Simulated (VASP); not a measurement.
# HgTe (P3_121) in VASP: further runs, part 2 of 2

VASP 6.6.1. Earlier steps stand in the parts before.

**3. Relaxation of cell and atoms, PBEsol**

This run uses another cell than the first one, of 32.61 Å³/atom.

INCAR reads:

```
PREC = Accurate
ENCUT = 600
EDIFF = 1E-6
ISMEAR = 0
SIGMA = 0.02
LREAL = False
LASPH = True
NELM = 80
ALGO = Normal
ISIF = 3
LWAVE = False
LCHARG = False
GGA = PS
IBRION = 2
NSW = 80
EDIFFG = -0.01
```

KPOINTS reads:

```
regular mesh
0
Gamma
  3 3 2
```

POSCAR reads:

```
HgTe
1.0
    4.6554375016      0.0000000000      0.0000000000
   -2.3277187508      4.0317271421      0.0000000000
    0.0000000000      0.0000000000     10.4231886400
Hg Te
3 3
Direct
    0.3161415300      0.3161415300      0.0000000000
    0.0000000000      0.6838584700      0.6666666667
    0.6838584700      0.0000000000      0.3333333333
    0.4855709500      0.4855709500      0.5000000000
    0.0000000000      0.5144290500      0.1666666667
    0.5144290500      0.0000000000      0.8333333333
```

Potentials or basis: VASP PAW PBE potentials, release 64 (Hg, Te).

Command:

```console
cat potpaw_PBE.64/Hg/POTCAR potpaw_PBE.64/Te/POTCAR > POTCAR
mpirun -np 1 vasp_std > vasp.out
```

Run time: 13 min. Hardware: 1 thread of AMD EPYC 7R13 (Zen 3), shared host; peak memory 0.36 GiB.

The run converged. Its results:

* Free energy: -12.7279 eV
* Relaxed volume: 30.25 Å³/atom
* Relaxed cell: a = 4.611 Å, b = 4.611 Å, c = 9.859 Å, α = 90.00°, β = 90.00°, γ = 120.00°
* Space group after relaxing (to 0.1 Å): P3_121 (No. 152)
* Energy gained by relaxing: 16.2 meV/atom
* Ionic steps: 24
* Pressure after relaxing: 0.0 GPa
* Largest force after relaxing: 0.007 eV/Å
* Band gap on the k mesh: 0.36 eV (least direct gap 0.40 eV)

Forces on the atoms (eV/Å):
```
Hg  -0.001 -0.002  0.000
Hg  -0.001  0.002  0.000
Hg   0.002  0.000  0.000
Te   0.003  0.006  0.000
Te   0.003 -0.006  0.000
Te  -0.007  0.000  0.000
```

Step by step:
| step | energy change (eV) | largest force (eV/Å) | pressure (GPa) | volume (Å³) |
| --- | --- | --- | --- | --- |
| 1 | 0.0000 | 0.0265 | -1.24 | 195.64 |
| 2 | -0.0312 | 0.2899 | 0.41 | 188.55 |
| 3 | -0.0316 | 0.2601 | 0.23 | 189.30 |
| 4 | -0.0463 | 0.2134 | 0.14 | 188.75 |
| 5 | -0.0693 | 0.0879 | -0.04 | 187.04 |
| 6 | -0.0699 | 0.0929 | -0.07 | 186.68 |
| 7 | -0.0737 | 0.0914 | -0.05 | 185.94 |
| 8 | -0.0826 | 0.0865 | 0.14 | 183.71 |
| 9 | -0.0862 | 0.0668 | 0.59 | 179.29 |
| 10 | -0.0874 | 0.0748 | 0.43 | 180.74 |
| 11 | -0.0895 | 0.0685 | 0.23 | 181.12 |
| 12 | -0.0903 | 0.0963 | -0.20 | 181.99 |
| 13 | -0.0906 | 0.0713 | -0.05 | 181.69 |
| 14 | -0.0914 | 0.0677 | -0.05 | 181.67 |
| 15 | -0.0934 | 0.0576 | -0.03 | 181.61 |
| 16 | -0.0961 | 0.0386 | 0.01 | 181.50 |
| 17 | -0.0966 | 0.0192 | 0.08 | 181.27 |
| 18 | -0.0972 | 0.0181 | 0.05 | 181.37 |
| 19 | -0.0973 | 0.0261 | -0.03 | 181.90 |
| 20 | -0.0973 | 0.0300 | -0.10 | 182.13 |
| 21 | -0.0973 | 0.0281 | -0.09 | 182.00 |
| 22 | -0.0973 | 0.0274 | -0.09 | 181.95 |
| 23 | -0.0973 | 0.0267 | -0.07 | 181.92 |
| 24 | -0.0974 | 0.0070 | 0.04 | 181.51 |

Final structure:
```
Hg Te
1.0
     4.61081    0.00000    0.00000
    -2.30540    3.99308    0.00000
     0.00000    0.00000    9.85854
Hg Te
3 3
Direct
  0.35085 0.35085 0.00000
  0.00000 0.64915 0.66667
  0.64915 0.00000 0.33333
  0.46093 0.46093 0.50000
  0.00000 0.53907 0.16667
  0.53907 0.00000 0.83333
```

Levels at points of the mesh, in eV from the valence-band top:
```tsv
k point	band 25	band 26	band 27	band 28	band 29	band 30
(0.00, 0.00, 0.00)	-0.29	-0.29	-0.04	0.36	1.89	1.89
(0.00, 0.00, 0.50)	-0.34	-0.34	0.00	1.33	1.33	1.81
```

Caveat: the k points lie up to 0.52 Å⁻¹ apart in the final cell; the PAW data sets were made with another functional, which shifts forces and pressure a little; spin-orbit coupling is left out, which moves the levels of the heavy elements.

**4. Single point, LDA**

This run uses another cell than the first one, of 28.60 Å³/atom.

INCAR reads:

```
PREC = Accurate ; ENCUT = 520
EDIFF = 1E-7 ; ISMEAR = 0
SIGMA = 0.02 ; LREAL = F
LASPH = T ; NELM = 60
ALGO = Normal ; ISIF = 2
LWAVE = F ; LCHARG = T
GGA = CA ; LELF = T
LVHAR = T ; NBANDS = 36
```

KPOINTS reads:

```
regular mesh
0
Gamma
  6 6 4
```

POSCAR reads:

```
HgTe
1.0
    4.4363556173      0.0000000000      0.0000000000
   -2.2181778087      3.8419966648      0.0000000000
    0.0000000000      0.0000000000     10.0678623062
Hg Te
3 3
Direct
    0.3575150539      0.3575150539      0.0000000000
    0.0000000000      0.6424849461      0.6666666667
    0.6424849461      0.0000000000      0.3333333333
    0.4507655280      0.4507655280      0.5000000000
    0.0000000000      0.5492344720      0.1666666667
    0.5492344720      0.0000000000      0.8333333333
```

Potentials or basis: VASP PAW LDA potentials, release 64 (Hg, Te).

Command:

```console
cat potpaw_LDA.64/Hg/POTCAR potpaw_LDA.64/Te/POTCAR > POTCAR
mpirun -np 1 vasp_std > vasp.out
```

Wall time 2.4 min (1 thread of AMD EPYC 7R13 (Zen 3), shared host); peak memory 0.28 GiB.

It converged, with:

* Free energy: -14.9009 eV
* Pressure: 0.4 GPa
* Largest force: 0.056 eV/Å
* Band gap on the k mesh: 0.34 eV (least direct gap 0.59 eV)

Forces in eV/Å, atoms in the order of the input:
```
Hg   0.007  0.012  0.000
Hg   0.007 -0.012  0.000
Hg  -0.014  0.000  0.000
Te  -0.028 -0.048  0.000
Te  -0.028  0.048  0.000
Te   0.056  0.000  0.000
```

Levels at points of the mesh, in eV from the valence-band top:
| k point | band 23 | band 24 | band 25 | band 26 | band 27 | band 28 | band 29 | band 30 | band 31 | band 32 |
| --- | --- | --- | --- | --- | --- | --- | --- | --- | --- | --- |
| (0.00, 0.00, 0.00) | -1.22 | -1.22 | -0.24 | -0.22 | -0.22 | 0.38 | 2.12 | 2.12 | 3.34 | 3.34 |
| (0.50, 0.00, 0.00) | -2.59 | -2.42 | -1.61 | -1.19 | -0.98 | 0.34 | 1.23 | 1.64 | 2.85 | 3.88 |
| (0.00, 0.00, 0.50) | -1.34 | -1.26 | -0.22 | -0.22 | 0.00 | 1.40 | 1.40 | 1.98 | 2.89 | 3.98 |
| (0.50, 0.00, 0.50) | -2.81 | -2.15 | -2.14 | -1.24 | -1.02 | 0.78 | 1.21 | 2.33 | 3.04 | 3.80 |

Caveat: spin-orbit coupling is left out, which moves the levels of the heavy elements. A k mesh can miss the band edges.

**5. Single point, PBEsol**

This run uses another cell than the first one, of 29.85 Å³/atom.

INCAR reads:

```
SYSTEM = HgTe
  PREC = Accurate
  ENCUT = 520
  EDIFF = 1E-6
  ISMEAR = 0
  SIGMA = 0.02
  LREAL = .FALSE.
  LASPH = .TRUE.
  NELM = 80
  ALGO = Normal
  ISIF = 2
  LWAVE = .FALSE.
  LCHARG = .FALSE.
  GGA = PS
  NBANDS = 36
```

KPOINTS reads:

```
Automatic mesh
0
G
  6 6 4
  0 0 0
```

POSCAR reads:

```
HgTe
1.0
    4.5127854707      0.0000000000      0.0000000000
   -2.2563927354      3.9081868595      0.0000000000
    0.0000000000      0.0000000000     10.1565669962
Hg Te
3 3
Direct
    0.3556833370      0.3556833370      0.0000000000
    0.0000000000      0.6443166630      0.6666666667
    0.6443166630      0.0000000000      0.3333333333
    0.4587131184      0.4587131184      0.5000000000
    0.0000000000      0.5412868816      0.1666666667
    0.5412868816      0.0000000000      0.8333333333
```

Potentials or basis: VASP PAW PBE potentials, release 64 (Hg, Te).

Command:

```console
cat potpaw_PBE.64/Hg/POTCAR potpaw_PBE.64/Te/POTCAR > POTCAR
mpirun -np 1 vasp_std > vasp.out
```

It took 2.5 min on 1 thread of AMD EPYC 7R13 (Zen 3), shared host; peak memory 0.35 GiB.

It converged, with:

| Item | Value |
| --- | --- |
| Free energy | -12.8842 eV |
| Pressure | 0.2 GPa |
| Largest force | 0.034 eV/Å |
| Band gap on the k mesh | 0.34 eV (least direct gap 0.55 eV) |

Forces in eV/Å, atoms in the order of the input:
```
Hg   0.004  0.006  0.000
Hg   0.004 -0.006  0.000
Hg  -0.007  0.000  0.000
Te  -0.017 -0.030  0.000
Te  -0.017  0.030  0.000
Te   0.034  0.000  0.000
```

Levels at points of the mesh, in eV from the valence-band top:
```csv
k point,band 23,band 24,band 25,band 26,band 27,band 28,band 29,band 30,band 31,band 32
"(0.00, 0.00, 0.00)",-1.22,-1.22,-0.25,-0.25,-0.22,0.34,2.05,2.05,3.21,3.21
"(0.50, 0.00, 0.00)",-2.49,-2.30,-1.56,-1.18,-0.97,0.47,1.24,1.66,2.74,3.88
"(0.00, 0.00, 0.50)",-1.36,-1.26,-0.29,-0.29,0.00,1.33,1.33,1.99,2.69,4.04
"(0.50, 0.00, 0.50)",-2.68,-2.09,-2.08,-1.24,-0.99,0.78,1.28,2.36,2.86,3.80
```

Caveat: the PAW data sets were made with another functional, which shifts forces and pressure a little; spin-orbit coupling is left out, which moves the levels of the heavy elements. A k mesh can miss the band edges.

**6. Summary**

| task | level | potentials or basis | cell | k mesh | cutoff (eV) | gap on the mesh (eV) | pressure (GPa) | largest force (eV/Å) |
| --- | --- | --- | --- | --- | --- | --- | --- | --- |
| single point | PBEsol | VASP PAW PBE potentials, release 64 (Hg, Te) | a = 4.612, b = 4.612, c = 9.856 Å, angles 90.0, 90.0, 120.0°, 6 atoms, atomic positions A | 3 × 3 × 2 | 520 | 0.38 | 0.2 | 0.04 |
| relaxation of cell and atoms | PBEsol | VASP PAW PBE potentials, release 64 (Hg, Te) | relaxed from a = 4.655, b = 4.655, c = 10.423 Å, angles 90.0, 90.0, 120.0°, 6 atoms, atomic positions B | 3 × 3 × 2 | 600 | 0.36 | 0.0 | 0.01 |
| single point | LDA | VASP PAW LDA potentials, release 64 (Hg, Te) | a = 4.436, b = 4.436, c = 10.068 Å, angles 90.0, 90.0, 120.0°, 6 atoms, atomic positions C | 6 × 6 × 4 | 520 | 0.34 | 0.4 | 0.06 |
| single point | PBEsol | VASP PAW PBE potentials, release 64 (Hg, Te) | a = 4.513, b = 4.513, c = 10.157 Å, angles 90.0, 90.0, 120.0°, 6 atoms, atomic positions D | 6 × 6 × 4 | 520 | 0.34 | 0.2 | 0.03 |

Alike in all rows: no spin polarisation; smearing gaussian 0.02 eV.

Caveats: some runs use coarse meshes; spin-orbit coupling is left out, which moves the levels of the heavy elements; the PAW data sets were made with another functional, which shifts forces and pressure a little (at least some runs).

Total energies depend on the potentials used, so only differences within one code and one set of settings carry meaning.
